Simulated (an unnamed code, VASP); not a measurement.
## LiNbO3 in VASP and in the unnamed code

```
CELL_PARAMETERS angstrom
2.53418 1.46311 4.43876
-2.53418 1.46311 4.43876
0.00000 -2.92622 4.43876
ATOMIC_POSITIONS crystal
Li 0.75000 0.75000 0.75000
Li 0.25000 0.25000 0.25000
Nb 0.50000 0.50000 0.50000
Nb 0.00000 0.00000 0.00000
O 0.61552 0.88448 0.25000
O 0.25000 0.61552 0.88448
O 0.88448 0.25000 0.61552
O 0.75000 0.38448 0.11552
O 0.38448 0.11552 0.75000
O 0.11552 0.75000 0.38448
```

Change from the starting cell: volume scaled by 0.96, ions relaxed.

Alike in both runs: functional PBE; k mesh 7 × 7 × 7; occupations fermi-dirac, width 0.02 eV; no spin polarisation.

The unnamed code relaxed the structure, and its values are those at the end. VASP's run is a single point on that final structure, the one shown.

|  | VASP | unnamed code |
| --- | --- | --- |
| version | VASP 6.6.1 | unnamed code |
| potentials or method | VASP PAW PBE potentials, release 64 (Li_sv, Nb_sv, O) | plane-wave PAW, scalar-relativistic |
| plane-wave cutoff (eV) | 520 | 420 |
| valence electrons in the cell | 68 | 68 |

The unnamed code gave:

```
gap on the k mesh at the Fermi level (eV) : 2.73
rms of the force components (eV/Å)        : 0.003
```

Estimate VASP's values.

gap on the k mesh at the Fermi level (eV): 2.72; rms of the force components (eV/Å): 0.021.

The unnamed code's warnings: stress scf threshold loose.

Noted on VASP's run: the cutoff is under 1.25 times that of the potentials, so the pressure is a little rough.

Time and hardware:

- unnamed code: 11 s of wall time on 4 threads of an Arm Neoverse V1, started by `dft run input.yaml --threads 4 --pin off --max-ram 8192MiB --backend cpu --events-out ev --progress --plain --runs-dir out`.

Each time is that of a single run on a shared host, so it is rough. The unnamed code's time covers its whole relaxation, of 4 steps. The unnamed code was a development build. These times show the scale of the cost.
